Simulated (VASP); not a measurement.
A run of VASP 6.6.1:

The input INCAR:

```
ALGO = Normal
EDIFF = 1E-6
ENCUT = 500
GGA_COMPAT = F
ISIF = 2
ISMEAR = 0
LASPH = T
LCHARG = F
LREAL = F
LWAVE = F
NBANDS = 13
NELM = 120
PREC = Accurate
SIGMA = 0.1
```

The input KPOINTS:

```
k-points
0
Gamma
  16 16 16
```

File POSCAR:

```
Sn
1.0
   -1.4903683660      1.4903683660      1.4903683660
    1.4903683660     -1.4903683660      1.4903683660
    1.4903683660      1.4903683660     -1.4903683660
Sn
1
Direct
    0.0000000000      0.0000000000      0.0000000000
```

Potentials or basis: VASP PAW LDA potentials, release 64 (Sn_d).

Command:

```bash
$ cat potpaw_LDA.64/Sn_d/POTCAR > POTCAR
$ mpirun -np 1 vasp_std > vasp.out
```

Hardware: 1 thread of Intel Xeon 8481C, with other jobs on the host.

Task: Estimate the wall time of this run.

Result: Wall time 39 s on 1 thread of Intel Xeon 8481C (shared host), peak memory 0.13 GiB. Counts: scf iterations 11, k points 145.
